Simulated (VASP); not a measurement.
# Ti in VASP: single point with PBE+D3(BJ)

Aim: the single point of Ti with PBE+D3(BJ).

All numbers are computed with VASP 6.6.1; they aren't measurements. Logs are shortened: lines on timing, memory, paths and dates and some standing lists are left out, and cuts for length are marked.

## 1. The cell of the first run

The cell holds a slab with vacuum, 6 atoms: a = 2.894 Å, b = 2.894 Å, c = 35.342 Å, α = 90.00°, β = 90.00°, γ = 120.00°.

## 2. Single point, PBE+D3(BJ)

File INCAR:

```
  ALGO = Normal
  DIPOL = 0.5 0.5 0.358
  EDIFF = 1E-6
  ENCUT = 400
  GGA = PE
  GGA_COMPAT = F
  IDIPOL = 3
  ISIF = 2
  ISMEAR = 1
  IVDW = 12
  LASPH = T
  LCHARG = F
  LDIPOL = T
  LREAL = F
  LWAVE = F
  NBANDS = 45
  NELM = 120
  NELMDL = -8
  PREC = Accurate
  SIGMA = 0.1
```

File KPOINTS:

```
k-points
0
Gamma
  15 15 1
```

File POSCAR:

```
Ti
1.0
    2.8939869520      0.0000000000      0.0000000000
   -1.4469934760      2.5062662187      0.0000000000
    0.0000000000      0.0000000000     35.3423041677
Ti
6
Direct
    0.3333333333      0.6666666667      0.1980629210
    0.6666666667      0.3333333333      0.2592621615
    0.3333333333      0.6666666667      0.3252507591
    0.6666666667      0.3333333333      0.3898876042
    0.3333333333      0.6666666667      0.4545074040
    0.6666666667      0.3333333333      0.5199075338
```

Potentials or basis: VASP PAW PBE potentials, release 64 (Ti_sv).

Started as:

```bash
cat potpaw_PBE.64/Ti_sv/POTCAR > POTCAR
mpirun -np 1 vasp_std > vasp.out
```

OUTCAR:

```text
EDIFF = 1E-6
   ENCUT = 400
   GGA = PE
   ISIF = 2
   ISMEAR = 1
   IVDW = 12
   LASPH = T
   LREAL = F
   NELM = 120
   NELMDL = -8
   PREC = Accurate
 IVDW          = 12

 ion  position               nearest neighbor table
   1  0.333  0.667  0.198-   2 2.73   2 2.73   2 2.73
   2  0.667  0.333  0.259-   1 2.73   1 2.73   1 2.73   3 2.87   3 2.87   3 2.87
   3  0.333  0.667  0.325-   4 2.83   4 2.83   4 2.83   2 2.87   2 2.87   2 2.87
   4  0.667  0.333  0.390-   5 2.83   5 2.83   5 2.83   3 2.83   3 2.83   3 2.83
   5  0.333  0.667  0.455-   4 2.83   4 2.83   4 2.83   6 2.85   6 2.85   6 2.85
   6  0.667  0.333  0.520-   5 2.85   5 2.85   5 2.85

  LATTYP: Found a hexagonal cell.
 ALAT       =     2.8939869520
 C/A-ratio  =    12.2123232599

  Lattice vectors:

 A1 = (   2.8939869520,   0.0000000000,   0.0000000000)
 A2 = (  -1.4469934760,   2.5062662187,   0.0000000000)
 A3 = (   0.0000000000,   0.0000000000,  35.3423041677)

Analysis of symmetry for initial positions (statically):
=====================================================================
 Subroutine PRICEL returns:
 Original cell was already a primitive cell.

 Routine SETGRP: Setting up the symmetry group for a
 hexagonal supercell.

 Subroutine GETGRP returns: Found  6 space group operations
 (whereof  6 operations were pure point group operations)
 out of a pool of 24 trial point group operations.

The static configuration has the point symmetry C_3v.

Analysis of symmetry for dynamics (positions and initial velocities):
=====================================================================
 Subroutine PRICEL returns:
 Original cell was already a primitive cell.

 Routine SETGRP: Setting up the symmetry group for a
 hexagonal supercell.

 Subroutine GETGRP returns: Found  6 space group operations
 (whereof  6 operations were pure point group operations)
 out of a pool of 24 trial point group operations.

The dynamic configuration has the point symmetry C_3v.

 Subroutine INISYM returns: Found  6 space group operations
 (whereof  6 operations are pure point group operations),
 and found     1 'primitive' translations

----------------------------------------------------------------------------------------

                                     Primitive cell

  volume of cell :     256.3413

  direct lattice vectors                    reciprocal lattice vectors
[... 105 lines left out ...]
   PSTRESS=    0.0 pullay stress
   NELECT =      72.0000    total number of electrons
   NUPDOWN=      -1.0000    fix difference up-down
   EMIN   =  10.00;   EMAX   =-10.00  energy-range for DOS
   EFERMI =   0.00;   METHOD = LEGACY
   ISMEAR =     1;   SIGMA  =   0.10  broadening in eV -4-tet -1-fermi 0-gaus
   EFERMI_NEDOS =   21; number of points for ismear=-14 and -15
   IALGO  =     38    algorithm
   IMIX   =      4    mixing-type and parameters
     AMIX     =   0.40;   BMIX     =  1.00
     AMIX_MAG =   1.60;   BMIX_MAG =  1.00
  volume/ion in A,a.u.               =      42.72       288.31
  Fermi-wavevector in a.u.,A,eV,Ry     =   1.072127  2.026026 15.639294  1.149456
  Thomas-Fermi vector in A             =   2.207888
   LORBIT       =      0    0 simple, 1 ext, 2 COOP (PROOUT), +10 PAW based schemes
   GGA     = PE    functional components
   LHFCALC =     F    Hartree Fock is set to
   AEXX    =    0.0000 exact exchange contribution
   IVDW    =    12    specifies the selected vdW correction
   LEPSILON=     F    determine dielectric tensor
   LRPA    =     F    only Hartree local field effects (RPA)
 non-spin polarized calculation
 Methfessel and Paxton  Order N= 1 SIGMA  =   0.10
  energy-cutoff  :      400.00
  volume of cell :      256.34
 maximum number of plane-waves:      4699
 NGX is ok and might be reduce to    20

 dipolmoment           0.000000      0.000000     -0.001690 electrons x Angstroem

 number of electron      72.0000013 magnetization

 dipolmoment           0.000000      0.000000      0.001926 electrons x Angstroem

 Free energy of the ion-electron system (eV)
  ---------------------------------------------------
  ext. energy  EPLUGINS =         0.00000000
  ---------------------------------------------------
  free energy    TOTEN  =       -45.06105094 eV

  energy without entropy =      -45.06495263  energy(sigma->0) =      -45.06235150

 E-fermi :   0.7927     XC(G=0):  -5.1756

 val. band max:        0.7847205422   @ k =   0.3333   0.1333   0.0000
 cond. band min:       0.7996752204   @ k =   0.3333   0.0000   0.0000
 fundamental gap:      0.0149546783
 Fermi energy:         0.7926876259

 k-point     1 :       0.0000    0.0000    0.0000
  band No.  band energies     occupation
      1     -56.1177      2.00000
      2     -56.0688      2.00000
      3     -55.9705      2.00000
      4     -55.9076      2.00000
      5     -55.8430      2.00000
      6     -55.8187      2.00000
[... 1141 lines left out ...]
     44       2.2174     -0.00000
     45       2.3679     -0.00000

 [... further k-points ...]

------------------------ aborting loop because EDIFF is reached ----------------------------------------

 vacuum level on the upper side and lower side of the slab       (xc-potential included)         0.013        -0.038

 Edisp (eV)   -3.11929

 E8    (eV) :    -1.5162

  FORCE on cell =-STRESS in cart. coord.  units (eV):
  Direction    XX          YY          ZZ          XY          YZ          ZX
  --------------------------------------------------------------------------------------
  -------------------------------------------------------------------------------------
  Total      -1.95390    -1.95390    -1.88070     0.00000    -0.00000     0.00000
  in kB     -12.21221   -12.21221   -11.75472     0.00000    -0.00000     0.00000
  external pressure =      -12.06 kB  Pullay stress =        0.00 kB

 VOLUME and BASIS-vectors are now :
 -----------------------------------------------------------------------------
  energy-cutoff  :      400.00
  volume of cell :      256.34
      direct lattice vectors                 reciprocal lattice vectors
     2.893986952  0.000000000  0.000000000     0.345544060  0.199499956  0.000000000
    -1.446993476  2.506266219  0.000000000     0.000000000  0.398999912  0.000000000
     0.000000000  0.000000000 35.342304168     0.000000000  0.000000000  0.028294703

 POSITION                                       TOTAL-FORCE (eV/Angst)
 -----------------------------------------------------------------------------------
     -0.00000      1.67084      7.00000        -0.000000      0.000000      0.014837
      1.44699      0.83542      9.16292         0.000000     -0.000000     -0.003465
     -0.00000      1.67084     11.49511        -0.000000      0.000000      0.046346
      1.44699      0.83542     13.77953         0.000000      0.000000     -0.130838
     -0.00000      1.67084     16.06334        -0.000000      0.000000      0.606763
      1.44699      0.83542     18.37473         0.000000      0.000000     -0.533643
 -----------------------------------------------------------------------------------
    total drift:                               -0.000000     -0.000001     -0.000559

  FREE ENERGIE OF THE ION-ELECTRON SYSTEM (eV)
  ---------------------------------------------------
  free  energy   TOTEN  =       -48.1803457966 eV

  energy  without entropy=      -48.1842474805  energy(sigma->0) =      -48.18164636

 vacuum level on the upper side and lower side of the slab         5.295         5.244
```

OSZICAR:

```text
N       E                     dE             d eps       ncg     rms          rms(c)
DAV:   1     0.831961292325E+03    0.83196E+03   -0.36215E+04  2934   0.141E+03
DAV:   2     0.704030827626E+02   -0.76156E+03   -0.74915E+03  2552   0.487E+02
DAV:   3    -0.307136870889E+02   -0.10112E+03   -0.98787E+02  3940   0.157E+02
[... 43 lines left out ...]
DAV:  47    -0.450610363824E+02   -0.40471E-07   -0.45253E-05  2820   0.242E-02    0.224E-02
DAV:  48    -0.450610446882E+02   -0.83058E-05   -0.71847E-06  2310   0.173E-02    0.890E-03
DAV:  49    -0.450610478112E+02   -0.31230E-05   -0.69204E-06  2714   0.147E-02    0.769E-03
DAV:  50    -0.450610505219E+02   -0.27107E-05   -0.12779E-06  1508   0.690E-03    0.934E-03
DAV:  51    -0.450610509415E+02   -0.41963E-06   -0.38412E-07  1373   0.652E-03
   1 F= -.48180346E+02 E0= -.48181646E+02  d E =0.390168E-02
```

Run time: 13 min. Hardware: 1 thread of Intel Xeon 8481C, shared host; peak memory 0.39 GiB.

What came out:

```
Free energy                : -48.1803 eV
Largest force              : 0.607 eV/Å
Band gap on the k mesh     : zero (bands 36 and 37 overlap by 1.13 eV)
Dispersion energy per atom : -0.520 eV
```

Forces in eV/Å, atoms in the order of the input:
```
Ti   0.000  0.000  0.015
Ti   0.000  0.000 -0.003
Ti   0.000  0.000  0.046
Ti   0.000  0.000 -0.131
Ti   0.000  0.000  0.607
Ti   0.000  0.000 -0.534
```

Levels at points of the mesh, in eV from the Fermi level:
```tsv
k point	band 35	band 36	band 37	band 38	band 39	band 40
(0.00, 0.00, 0.00)	0.62	0.63	0.63	0.66	0.66	0.75
```
